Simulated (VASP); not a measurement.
# SiSbSe (P3m1) in VASP: further runs

SiSbSe is run at these levels: PBE; tasks: relaxation of cell and atoms, single point.

Program: VASP 6.6.1. These are calculated values, not measurements. Logs are shortened: lines on timing, memory, paths and dates and some standing lists are left out, and cuts for length are marked.

### Step 1. The cell of the first run

Symmetry: P3m1, No. 156, trigonal system. Conventional cell: a = 3.817 Å, b = 3.817 Å, c = 5.218 Å, α = 90.00°, β = 90.00°, γ = 120.00°. Within 3.3 Å of Si (site symmetry 3m) lie 3 Se at 2.53 Å and 3 Sb at 2.59 Å. Within 3.5 Å of Sb (site symmetry 3m) lie 3 Si at 2.59 Å and 6 Se at 3.41 to 3.42 Å. Within 3.5 Å of Se (site symmetry 3m) lie 3 Si at 2.53 Å and 6 Sb at 3.41 to 3.42 Å.

The cell was generated, and may not be a known phase.

### Step 2. Relaxation of cell and atoms, PBE

File INCAR:

```
SYSTEM = SiSbSe
  PREC = Accurate
  ENCUT = 500
  EDIFF = 1E-7
  ISMEAR = 0
  SIGMA = 0.2
  LREAL = .False.
  LASPH = .True.
  NELM = 120
  ALGO = Normal
  ISIF = 3
  LWAVE = .False.
  LCHARG = .False.
  GGA = PE
  IBRION = 2
  NSW = 36
  EDIFFG = -0.08
  GGA_COMPAT = .False.
  NELMIN = 4
```

File KPOINTS:

```
Automatic mesh
0
Gamma
  6 6 4
  0 0 0
```

File POSCAR:

```
SiSbSe
1.0
    3.8168197300      0.0000000000      0.0000000000
   -1.9084098700      3.3054628500      0.0000000000
    0.0000000000      0.0000000000      5.2182108600
Si Sb Se
1 1 1
Direct
    0.3333333300      0.6666666700      0.9924856400
    0.0000000000      0.0000000000      0.2526146800
    0.6666666700      0.3333333300      0.7548986700
```

Potentials or basis: VASP PAW PBE potentials, release 64 (Si, Sb, Se).

The run is started by

```console
$ cat potpaw_PBE.64/Si/POTCAR potpaw_PBE.64/Sb/POTCAR potpaw_PBE.64/Se/POTCAR > POTCAR
$ mpirun -np 1 vasp_std > vasp.out
```

OUTCAR:

```text
SYSTEM = SiSbSe
   PREC = Accurate
   ENCUT = 500
   EDIFF = 1E-7
   ISMEAR = 0
   LREAL = .False.
   LASPH = .True.
   NELM = 120
   ISIF = 3
   GGA = PE
   IBRION = 2
   NSW = 36
   EDIFFG = -0.08
   NELMIN = 4

 ion  position               nearest neighbor table
   1  0.333  0.667  0.992-   3 2.53   3 2.53   3 2.53   2 2.59   2 2.59   2 2.59
   2  0.000  0.000  0.253-   1 2.59   1 2.59   1 2.59
   3  0.667  0.333  0.755-   1 2.53   1 2.53   1 2.53

  LATTYP: Found a hexagonal cell.
 ALAT       =     3.8168197300
 C/A-ratio  =     1.3671619906

  Lattice vectors:

 A1 = (   3.8168197300,   0.0000000000,   0.0000000000)
 A2 = (  -1.9084098700,   3.3054628500,   0.0000000000)
 A3 = (   0.0000000000,   0.0000000000,   5.2182108600)

Analysis of symmetry for initial positions (statically):
=====================================================================
 Subroutine PRICEL returns:
 Original cell was already a primitive cell.

 Routine SETGRP: Setting up the symmetry group for a
 hexagonal supercell.

 Subroutine GETGRP returns: Found  6 space group operations
 (whereof  6 operations were pure point group operations)
 out of a pool of 24 trial point group operations.

The static configuration has the point symmetry C_3v.

Analysis of symmetry for dynamics (positions and initial velocities):
=====================================================================
 Subroutine PRICEL returns:
 Original cell was already a primitive cell.

 Routine SETGRP: Setting up the symmetry group for a
 hexagonal supercell.

 Subroutine GETGRP returns: Found  6 space group operations
 (whereof  6 operations were pure point group operations)
 out of a pool of 24 trial point group operations.

The dynamic configuration has the point symmetry C_3v.

 Subroutine INISYM returns: Found  6 space group operations
 (whereof  6 operations are pure point group operations),
 and found     1 'primitive' translations

----------------------------------------------------------------------------------------

                                     Primitive cell

  volume of cell :      65.8348

  direct lattice vectors                    reciprocal lattice vectors
     3.816819730  0.000000000  0.000000000     0.261998226  0.151264747  0.000000000
    -1.908409870  3.305462850  0.000000000     0.000000000  0.302529493  0.000000000
     0.000000000  0.000000000  5.218210860     0.000000000  0.000000000  0.191636564

  length of vectors
     3.816819730  3.816819734  5.218210860     0.302529493  0.302529493  0.191636564

  position of ions in fractional coordinates (direct lattice)
     0.333333330  0.666666670  0.992485640
     0.000000000  0.000000000  0.252614680
     0.666666670  0.333333330  0.754898670

  ion indices of the primitive-cell ions
   primitive index   ion index
                 1           1
                 2           2
                 3           3

----------------------------------------------------------------------------------------

 KPOINTS: Automatic mesh

Automatic generation of k-mesh.
 Grid dimensions read from file:
 generate k-points for:    6    6    4

 Generating k-lattice:

  Cartesian coordinates                     Fractional coordinates (reciprocal lattice)
     0.043666371  0.025210791  0.000000000     0.166666667 -0.000000000  0.000000000
     0.000000000  0.050421582  0.000000000     0.000000000  0.166666667  0.000000000
     0.000000000  0.000000000  0.047909141     0.000000000  0.000000000  0.250000000

  Length of vectors
     0.050421582  0.050421582  0.047909141

  Shift w.r.t. Gamma in fractional coordinates (k-lattice)
     0.000000000  0.000000000  0.000000000

 Subroutine IBZKPT returns following result:
 ===========================================

 Found     24 irreducible k-points:

 Following reciprocal coordinates:
            Coordinates               Weight
  0.000000  0.000000  0.000000      1.000000
  0.166667  0.000000  0.000000      6.000000
  0.333333  0.000000  0.000000      6.000000
  0.500000  0.000000  0.000000      3.000000
  0.166667  0.166667  0.000000      6.000000
  0.333333  0.166667  0.000000     12.000000
[... 16 lines left out ...]
  0.333333  0.166667  0.500000     12.000000
  0.333333  0.333333  0.500000      2.000000
   k-points           NKPTS =     24   k-points in BZ     NKDIM =     24   number of bands    NBANDS=     11
   number of dos      NEDOS =    301   number of ions     NIONS =      3
   total plane-waves  NPLWV =  31360
   dimension x,y,z NGX =    28 NGY =   28 NGZ =   40
   dimension x,y,z NGXF=    56 NGYF=   56 NGZF=   80
   ions per type =               1   1   1
   NGX,Y,Z   is equivalent  to a cutoff of  12.20, 12.20, 12.74 a.u.
   NGXF,Y,Z  is equivalent  to a cutoff of  24.39, 24.39, 25.49 a.u.
 SYSTEM =  SiSbSe
   PREC   = accura    normal or accurate (medium, high low for compatibility)
   ISTART =      0    job   : 0-new  1-cont  2-samecut
   ICHARG =      2    charge: 1-file 2-atom 10-const
   ISPIN  =      1    spin polarized calculation?
   LNONCOLLINEAR =      F non collinear calculations
   LSORBIT =      F    spin-orbit coupling
   LASPH  =      T    aspherical Exc in radial PAW
   ENCUT  =  500.0 eV  36.75 Ry    6.06 a.u.   6.96  6.96  9.51*2*pi/ulx,y,z
   NELM   =    120;   NELMIN=  4; NELMDL= -5     # of ELM steps
   EDIFF  = 0.1E-06   stopping-criterion for ELM
   LREAL  =      F    real-space projection
   EDIFFG = -.8E-01   stopping-criterion for IOM
   NSW    =     36    number of steps for IOM
   IBRION =      2    ionic relax: 0-MD 1-quasi-New 2-CG
   NFREE  =      1    steps in history (QN), initial steepest desc. (CG)
   ISIF   =      3    stress and relaxation
   ISYM   =      2    0-nonsym 1-usesym 2-fastsym
   POTIM  = 0.5000    time-step for ionic-motion
   TEBEG  =    0.0;   TEEND  =   0.0 temperature during run
   PSTRESS=    0.0 pullay stress
   NELECT =      15.0000    total number of electrons
   NUPDOWN=      -1.0000    fix difference up-down
   EMIN   =  10.00;   EMAX   =-10.00  energy-range for DOS
   EFERMI =   0.00;   METHOD = LEGACY
   ISMEAR =     0;   SIGMA  =   0.20  broadening in eV -4-tet -1-fermi 0-gaus
   EFERMI_NEDOS =   21; number of points for ismear=-14 and -15
   IALGO  =     38    algorithm
   IMIX   =      4    mixing-type and parameters
     AMIX     =   0.40;   BMIX     =  1.00
     AMIX_MAG =   1.60;   BMIX_MAG =  1.00
  volume/ion in A,a.u.               =      21.94       148.09
  Fermi-wavevector in a.u.,A,eV,Ry     =   0.999893  1.889523 13.602906  0.999785
  Thomas-Fermi vector in A             =   2.132213
   LORBIT       =      0    0 simple, 1 ext, 2 COOP (PROOUT), +10 PAW based schemes
   GGA     = PE    functional components
   LHFCALC =     F    Hartree Fock is set to
   AEXX    =    0.0000 exact exchange contribution
   IVDW    =     0    specifies the selected vdW correction
   LEPSILON=     F    determine dielectric tensor
   LRPA    =     F    only Hartree local field effects (RPA)
 conjugate gradient relaxation of ions
 non-spin polarized calculation
 Gauss-broadening in eV      SIGMA  =   0.20
  energy-cutoff  :      500.00
  volume of cell :       65.83
 maximum number of plane-waves:      1688
   NGX = 13   NGY = 13   NGZ = 19

--------------------------------------- Ionic step        1  -------------------------------------------

 number of electron      15.0000001 magnetization

 Free energy of the ion-electron system (eV)
  ---------------------------------------------------
  ext. energy  EPLUGINS =         0.00000000
  ---------------------------------------------------
  free energy    TOTEN  =       -12.09596430 eV

  energy without entropy =      -12.04231217  energy(sigma->0) =      -12.06913824

------------------------ aborting loop because EDIFF is reached ----------------------------------------

  FORCE on cell =-STRESS in cart. coord.  units (eV):
  Direction    XX          YY          ZZ          XY          YZ          ZX
  --------------------------------------------------------------------------------------
  -------------------------------------------------------------------------------------
  Total        3.2585091      3.2585091      3.4759402     -0.0000000      0.0000000     -0.0000000
  in kB       79.3001427     79.3001428     84.5916178     -0.0000001      0.0000000     -0.0000000
  external PRESSURE =      81.0639678 kB  Pullay stress =       0.0000000 kB
[... 170 lines left out ...]
  energy  without entropy=      -12.5370172778  energy(sigma->0) =      -12.55170980

--------------------------------------- Ionic step        6  -------------------------------------------

 number of electron      15.0000001 magnetization

 E-fermi :   6.5706     XC(G=0):  -9.9440

 val. band max:        6.5219704538   @ k =   0.1667   0.1667   0.0000
 cond. band min:       6.6184271371   @ k =   0.0000   0.0000   0.0000
 fundamental gap:      0.0964566834
 Fermi energy:         6.5706454440

 k-point     1 :       0.0000    0.0000    0.0000
  band No.  band energies     occupation
      1      -7.8463      2.00000
      2      -4.0177      2.00000
      3      -0.6649      2.00000
      4       4.8717      2.00000
      5       4.8717      2.00000
      6       6.6184      0.73546
      7       6.6184      0.73546
      8       6.9061      0.01768
      9       7.4609      0.00000
     10      10.2258      0.00000
     11      10.5522      0.00000
[... 428 lines left out ...]
  energy  without entropy=      -12.5524474206  energy(sigma->0) =      -12.56845502

--------------------------------------- Ionic step        9  -------------------------------------------

 number of electron      15.0000002 magnetization

 Free energy of the ion-electron system (eV)
  ---------------------------------------------------
  ext. energy  EPLUGINS =         0.00000000
  ---------------------------------------------------
  free energy    TOTEN  =       -12.58606232 eV

  energy without entropy =      -12.54954035  energy(sigma->0) =      -12.56780134

 E-fermi :   6.7983     XC(G=0): -10.0101

 val. band max:        6.6994694111   @ k =   0.1667   0.1667   0.0000
 cond. band min:       6.8657579944   @ k =   0.3333   0.0000   0.2500
 fundamental gap:      0.1662885833
 Fermi energy:         6.7983002288

 k-point     1 :       0.0000    0.0000    0.0000
  band No.  band energies     occupation
      1      -7.8595      2.00000
      2      -3.6873      2.00000
      3      -0.6588      2.00000
      4       4.8501      2.00000
      5       4.8501      2.00000
      6       6.9340      0.33742
      7       6.9340      0.33742
      8       6.9369      0.32691
      9       7.6728      0.00000
     10      10.6324      0.00000
     11      10.8127      0.00000
[... 350 lines left out ...]
  FREE ENERGIE OF THE ION-ELECTRON SYSTEM (eV)
  ---------------------------------------------------
  free  energy   TOTEN  =       -12.5860623167 eV

  energy  without entropy=      -12.5495403537  energy(sigma->0) =      -12.56780134

 reached required accuracy - stopping structural energy minimisation
```

Wall time 2.1 min (1 thread of Intel Xeon 8481C, shared host); peak memory 0.19 GiB.

Results:

| Quantity | Value |
| --- | --- |
| Free energy | -12.5861 eV |
| Relaxed volume | 22.70 Å³/atom |
| Relaxed cell | a = 3.809 Å, b = 3.809 Å, c = 5.419 Å, α = 90.00°, β = 90.00°, γ = 120.00° |
| Space group after relaxing (to 0.1 Å) | P3m1 (No. 156) |
| Energy gained by relaxing | 163.4 meV/atom |
| Ionic steps | 9 |
| Pressure after relaxing | -0.4 GPa |
| Largest force after relaxing | 0.070 eV/Å |
| Band gap on the k mesh | zero (an odd number of electrons rules out a gap without spin polarisation) |

Forces on the atoms (eV/Å):
```
Si   0.000  0.000  0.028
Sb   0.000  0.000 -0.070
Se   0.000  0.000  0.042
```

Step by step:
```
step  energy change (eV)  largest force (eV/Å)  pressure (GPa)  volume (Å³)
   1              0.0000                1.8990            8.11        65.83
   2             -0.2514                0.5706           -4.58        76.99
   3             -0.2909                0.8766           -1.98        73.67
   4             -0.3788                0.6330           -1.70        72.15
   5             -0.4704                0.5104           -0.29        68.29
   6             -0.4733                0.4216           -0.67        68.96
   7             -0.4883                0.1619            0.45        67.47
   8             -0.4885                0.1225            0.62        67.26
   9             -0.4901                0.0702           -0.35        68.09
```

Final structure:
```xyz
3
Lattice="3.8090 0.0000 0.0000 -1.9045 3.2987 0.0000 0.0000 0.0000 5.4193" Properties=species:S:1:pos:R:3 pbc="T T T"
Si    0.0000    2.1991    5.3845
Sb    0.0000    0.0000    1.5939
Se    1.9045    1.0996    3.8603
```

Caveat: spin-orbit coupling is left out, which moves the levels of the heavy elements; an odd number of electrons without spin polarisation forces a metal; a magnetic or distorted state may lie lower; the relaxation stopped at a loose force limit of 0.08 eV/Å, so its end isn't a converged minimum.

### Step 3. Single point, PBE

This run uses another cell than the first one, of 22.68 Å³/atom.

File INCAR:

```
  PREC = Accurate
  ENCUT = 500
  EDIFF = 1E-6
  ISMEAR = 0
  SIGMA = 0.2
  LREAL = False
  LASPH = True
  NELM = 120
  ALGO = Normal
  ISIF = 2
  LWAVE = False
  LCHARG = True
  GGA = PE
  LELF = True
  LVHAR = True
  NBANDS = 14
  GGA_COMPAT = False
```

File KPOINTS:

```
Automatic mesh
0
Gamma
  6 6 4
```

File POSCAR:

```
SiSbSe
1.0
    3.8151572472      0.0000000029      0.0000000000
   -1.9075786261      3.3040230941      0.0000000000
    0.0000000000      0.0000000000      5.3967063894
Si Sb Se
1 1 1
Direct
    0.3333333333      0.6666666667      0.9958229470
    0.0000000000      0.0000000000      0.2921076259
    0.6666666667      0.3333333333      0.7120684171
```

Potentials or basis: VASP PAW PBE potentials, release 64 (Si, Sb, Se).

The run is started by

```console
$ cat potpaw_PBE.64/Si/POTCAR potpaw_PBE.64/Sb/POTCAR potpaw_PBE.64/Se/POTCAR > POTCAR
$ mpirun -np 1 vasp_std > vasp.out
```

Run time: 21 s. Hardware: 1 thread of Intel Xeon 8481C, shared host; peak memory 0.19 GiB.

Results (log left out):

- Free energy: -12.5858 eV
- Pressure: -0.2 GPa
- Largest force: 0.052 eV/Å
- Band gap on the k mesh: zero (an odd number of electrons rules out a gap without spin polarisation)

Forces in eV/Å, atoms in the order of the input:
```
Si   0.000  0.000 -0.052
Sb   0.000  0.000  0.043
Se   0.000  0.000  0.008
```

Stress tensor (GPa, compression positive):
```
-0.23  0.00  0.00
 0.00 -0.23  0.00
 0.00  0.00  0.00
```

Levels at points of the mesh, in eV from the Fermi level:
| k point | band 5 | band 6 | band 7 | band 8 | band 9 | band 10 | band 11 | band 12 |
| --- | --- | --- | --- | --- | --- | --- | --- | --- |
| (0.00, 0.00, 0.00) | -1.93 | 0.06 | 0.06 | 0.17 | 0.90 | 3.76 | 4.01 | 4.01 |
| (0.50, 0.00, 0.00) | -4.37 | -3.61 | -2.96 | 0.25 | 1.08 | 3.05 | 3.28 | 3.41 |
| (0.00, 0.00, 0.50) | -1.90 | -1.90 | 0.57 | 0.57 | 2.03 | 2.53 | 2.53 | 3.03 |
| (0.50, 0.00, 0.50) | -3.06 | -2.16 | -1.49 | -1.38 | 1.11 | 3.21 | 4.35 | 5.09 |

Caveat: spin-orbit coupling is left out, which moves the levels of the heavy elements; an odd number of electrons without spin polarisation forces a metal; a magnetic or distorted state may lie lower.

The gap in the log of VASP goes by the Fermi energy; the results here count the filled bands.